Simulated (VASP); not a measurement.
# Sc (a cell with a defect) in VASP: single point with PBE

Aim: the single point of Sc (a cell with a defect) with PBE.

Program: VASP 6.6.1. These are calculated values, not measurements. Logs are shortened: lines on timing, memory, paths and dates and some standing lists are left out, and cuts for length are marked.

## 1. The cell of the first run

The cell holds a defect, 15 atoms: a = 6.683 Å, b = 6.683 Å, c = 10.695 Å, α = 90.00°, β = 90.00°, γ = 120.00°.

## 2. Single point, PBE

File INCAR:

```
PREC = Accurate ; ENCUT = 520
EDIFF = 1E-6 ; ISMEAR = -1
SIGMA = 0.1 ; LREAL = Auto
LASPH = True ; NELM = 80
ALGO = Normal ; ISIF = 2
LWAVE = False ; LCHARG = False
GGA = PE ; NBANDS = 96
```

File KPOINTS:

```
regular mesh
0
Gamma
  3 3 2
```

File POSCAR:

```
Sc
1.0
    6.6828700000      0.0000005800      0.0000000000
   -3.3414355000      5.7875357100      0.0000000000
    0.0000000000      0.0000000000     10.6954300000
Sc
15
Direct
    0.1544684860      0.3181251923      0.1273653327
    0.1544737249      0.3181296847      0.6216996418
    0.3353746532      0.1642989094      0.8745297758
    0.1813283753      0.8269047717      0.1150815816
    0.3634889612      0.6377847108      0.3745290278
    0.1813282008      0.8268999337      0.6339781570
    0.3363770546      0.6570068844      0.8745257554
    0.6707865248      0.3518197922      0.1199357109
    0.7866477745      0.1882636408      0.3745314588
    0.6707857643      0.3518173732      0.6291332840
    0.8324008603      0.1714552734      0.8745308978
    0.6754918057      0.8420769827      0.1255450225
    0.9376260685      0.7930702610      0.3745254749
    0.6754941090      0.8420800929      0.6235138746
    0.8421311489      0.6708799230      0.8745262229
```

Potentials or basis: VASP PAW PBE potentials, release 64 (Sc_sv).

The run is started by

```
cat potpaw_PBE.64/Sc_sv/POTCAR > POTCAR
mpirun -np 1 vasp_std > vasp.out
```

OUTCAR:

```text
PREC = Accurate
   ENCUT = 520
   EDIFF = 1E-6
   ISMEAR = -1
   LREAL = Auto
   LASPH = True
   NELM = 80
   ISIF = 2
   GGA = PE

 ion  position               nearest neighbor table
   1  0.154  0.318  0.127-  12 3.19   5 3.24  11 3.29   4 3.32   3 3.33   7 3.34   8 3.34   8 3.35
                             4 3.38   9 3.41
   2  0.154  0.318  0.622-  14 3.19   5 3.24  11 3.29   6 3.32   3 3.33   7 3.34  10 3.34  10 3.35
                             6 3.38   9 3.41
   3  0.335  0.164  0.875-   4 3.23   6 3.23  10 3.27   8 3.27   7 3.29  15 3.30  11 3.30   2 3.33
                             1 3.33  11 3.39  15 3.39   7 3.39
   4  0.181  0.827  0.115-  13 3.17   7 3.19   3 3.23  15 3.24  12 3.25   8 3.30   1 3.32   1 3.38
                             8 3.40
   5  0.363  0.638  0.375-  12 3.23  14 3.23   1 3.24   2 3.24   9 3.34
   6  0.181  0.827  0.634-  13 3.17   7 3.19   3 3.23  15 3.24  14 3.25  10 3.30   2 3.32   2 3.38
                            10 3.40
   7  0.336  0.657  0.875-   6 3.19   4 3.19   3 3.29  11 3.31  14 3.33  12 3.33  15 3.33   2 3.34
                             1 3.34  15 3.35  11 3.38   3 3.39
   8  0.671  0.352  0.120-   9 3.17  15 3.21  12 3.26   3 3.27  11 3.29   4 3.30   1 3.34   1 3.35
                             4 3.40  12 3.42
   9  0.787  0.188  0.375-   8 3.17  10 3.17  13 3.26   5 3.34  14 3.36  12 3.36   1 3.41   2 3.41

  10  0.671  0.352  0.629-   9 3.17  15 3.21  14 3.26   3 3.27  11 3.29   6 3.30   2 3.34   2 3.35
                             6 3.40  14 3.42
  11  0.832  0.171  0.875-   2 3.29   1 3.29  10 3.29   8 3.29  12 3.29  14 3.29   3 3.30  15 3.31
                             7 3.31   7 3.38  15 3.38   3 3.39
  12  0.675  0.842  0.126-   1 3.19   5 3.23   4 3.25   8 3.26  13 3.29  11 3.29  15 3.32   7 3.33
                             9 3.36   8 3.42
  13  0.938  0.793  0.375-   4 3.17   6 3.17   9 3.26  12 3.29  14 3.29
  14  0.675  0.842  0.624-   2 3.19   5 3.23   6 3.25  10 3.26  13 3.29  11 3.29  15 3.32   7 3.33
                             9 3.36  10 3.42
  15  0.842  0.671  0.875-  10 3.21   8 3.21   6 3.24   4 3.24   3 3.30  11 3.31  14 3.32  12 3.32
                             7 3.33   7 3.35  11 3.38   3 3.39

  LATTYP: Found a hexagonal cell.
 ALAT       =     6.6828700000
 C/A-ratio  =     1.6004246678

  Lattice vectors:

 A1 = (   6.6828700000,   0.0000005800,   0.0000000000)
 A2 = (  -3.3414355000,   5.7875357100,   0.0000000000)
 A3 = (   0.0000000000,   0.0000000000,  10.6954300000)

Analysis of symmetry for initial positions (statically):
=====================================================================
 Subroutine PRICEL returns:
 Original cell was already a primitive cell.
[... 152 lines left out ...]
     AMIX     =   0.40;   BMIX     =  1.00
     AMIX_MAG =   1.60;   BMIX_MAG =  1.00
  volume/ion in A,a.u.               =      27.58       186.11
  Fermi-wavevector in a.u.,A,eV,Ry     =   1.205085  2.277281 19.758800  1.452231
  Thomas-Fermi vector in A             =   2.340792
   LORBIT       =      0    0 simple, 1 ext, 2 COOP (PROOUT), +10 PAW based schemes
   GGA     = PE    functional components
   LHFCALC =     F    Hartree Fock is set to
   AEXX    =    0.0000 exact exchange contribution
   IVDW    =     0    specifies the selected vdW correction
   LEPSILON=     F    determine dielectric tensor
   LRPA    =     F    only Hartree local field effects (RPA)
 non-spin polarized calculation
  energy-cutoff  :      520.00
  volume of cell :      413.67
 maximum number of plane-waves:     11211
 NGX is ok and might be reduce to    50

 number of electron     165.0000012 magnetization

 Free energy of the ion-electron system (eV)
  ---------------------------------------------------
  ext. energy  EPLUGINS =         0.00000000
  ---------------------------------------------------
  free energy    TOTEN  =       -91.92325491 eV

  energy without entropy =      -90.95166597  energy(sigma->0) =      -91.43746044

 E-fermi :   3.0319     XC(G=0):  -9.3909

 val. band max:        3.0297998108   @ k =   0.0000   0.0000   0.0000
 cond. band min:       3.0371407191   @ k =   0.3333   0.0000   0.0000
 fundamental gap:      0.0073409082
 Fermi energy:         3.0318562179

 k-point     1 :       0.0000    0.0000    0.0000
  band No.  band energies     occupation
      1     -46.8802      2.00000
      2     -46.8224      2.00000
      3     -46.7906      2.00000
      4     -46.6355      2.00000
      5     -46.6352      2.00000
      6     -46.6106      2.00000
[... 959 lines left out ...]
     93       3.6290      0.00509
     94       3.7240      0.00197
 [bands above 94 left out]

------------------------ aborting loop because EDIFF is reached ----------------------------------------

  FORCE on cell =-STRESS in cart. coord.  units (eV):
  Direction    XX          YY          ZZ          XY          YZ          ZX
  --------------------------------------------------------------------------------------
  -------------------------------------------------------------------------------------
  Total       -7.8834821     -8.6322813     -7.9041363      0.0513003     -0.0008849      0.0008712
  in kB      -30.5332968    -33.4334505    -30.6132919      0.1986900     -0.0034271      0.0033743
  external PRESSURE =     -31.5266797 kB  Pullay stress =       0.0000000 kB

 VOLUME and BASIS-vectors are now :
 -----------------------------------------------------------------------------
  energy-cutoff  :      520.00
  volume of cell :      413.67
      direct lattice vectors                 reciprocal lattice vectors
     6.682870000  0.000000580  0.000000000     0.149636301  0.086392564  0.000000000
    -3.341435500  5.787535710  0.000000000    -0.000000015  0.172785102  0.000000000
     0.000000000  0.000000000 10.695430000     0.000000000  0.000000000  0.093497877

 POSITION                                       TOTAL-FORCE (eV/Angst)
 -----------------------------------------------------------------------------------
     -0.03070      1.84116      1.36223         0.005068     -0.000916     -0.006883
     -0.03068      1.84119      6.64934         0.005408     -0.000143      0.005849
      1.69227      0.95089      9.35347         0.005406      0.017353     -0.000442
     -1.55125      4.78574      1.23085         0.015357      0.015083      0.010857
      0.29803      3.69120      4.00575        -0.014700      0.014351      0.000246
     -1.55124      4.78571      6.78067         0.014748      0.014416     -0.011261
      0.05262      3.80245      9.35343        -0.013478      0.009743      0.000717
      3.30720      2.03617      1.28276         0.012674      0.008591      0.004762
      4.62799      1.08958      4.00578         0.006968     -0.025962      0.000186
      3.30720      2.03616      6.72885         0.012973      0.008131     -0.005000
      4.98992      0.99230      9.35348         0.006699      0.015017      0.000231
      1.70048      4.87355      1.34276        -0.009543      0.019980     -0.005868
      3.61604      4.58992      4.00571        -0.041044     -0.129083      0.000822
      1.70048      4.87357      6.66875        -0.009254      0.020047      0.005441
      3.38615      3.88274      9.35343         0.002718      0.013393      0.000343
 -----------------------------------------------------------------------------------
    total drift:                                0.003076      0.001232      0.000366

  FREE ENERGIE OF THE ION-ELECTRON SYSTEM (eV)
  ---------------------------------------------------
  free  energy   TOTEN  =       -91.9232549077 eV

  energy  without entropy=      -90.9516659747  energy(sigma->0) =      -91.43746044
```

OSZICAR:

```text
N       E                     dE             d eps       ncg     rms          rms(c)
DAV:   1     0.404605175074E+04    0.40461E+04   -0.70335E+04  1968   0.178E+03
DAV:   2     0.247743764278E+03   -0.37983E+04   -0.37668E+04  2752   0.859E+02
[... 13 lines left out ...]
DAV:  16    -0.919232572397E+02   -0.85271E-05   -0.37201E-04  3032   0.105E-01    0.239E-02
DAV:  17    -0.919232556849E+02    0.15548E-05   -0.11642E-04  2584   0.581E-02    0.140E-02
DAV:  18    -0.919232530046E+02    0.26802E-05   -0.47441E-05  2536   0.335E-02    0.540E-03
DAV:  19    -0.919232536194E+02   -0.61473E-06   -0.20762E-05  2048   0.178E-02    0.324E-03
DAV:  20    -0.919232540876E+02   -0.46824E-06   -0.11849E-05  1392   0.971E-03    0.165E-03
DAV:  21    -0.919232549077E+02   -0.82008E-06   -0.96521E-06  1440   0.596E-03
   1 F= -.91923255E+02 E0= -.91437460E+02  d E =-.971589E+00
```

It took 20 min on 1 thread of Intel Xeon 8259CL, shared host; peak memory 0.6 GiB.

Results:

* Free energy: -91.9233 eV
* Pressure: -3.2 GPa
* Largest force: 0.135 eV/Å
* Band gap on the k mesh: zero (an odd number of electrons rules out a gap without spin polarisation)

Forces in eV/Å, atoms in the order of the input:
```
Sc   0.005 -0.001 -0.007
Sc   0.005  0.000  0.006
Sc   0.005  0.017  0.000
Sc   0.015  0.015  0.011
Sc  -0.015  0.014  0.000
Sc   0.015  0.014 -0.011
Sc  -0.013  0.010  0.001
Sc   0.013  0.009  0.005
Sc   0.007 -0.026  0.000
Sc   0.013  0.008 -0.005
Sc   0.007  0.015  0.000
Sc  -0.010  0.020 -0.006
Sc  -0.041 -0.129  0.001
Sc  -0.009  0.020  0.005
Sc   0.003  0.013  0.000
```

Caveat: the k points lie up to 0.36 Å⁻¹ apart, too coarse for converged energies and pressures of a metal.
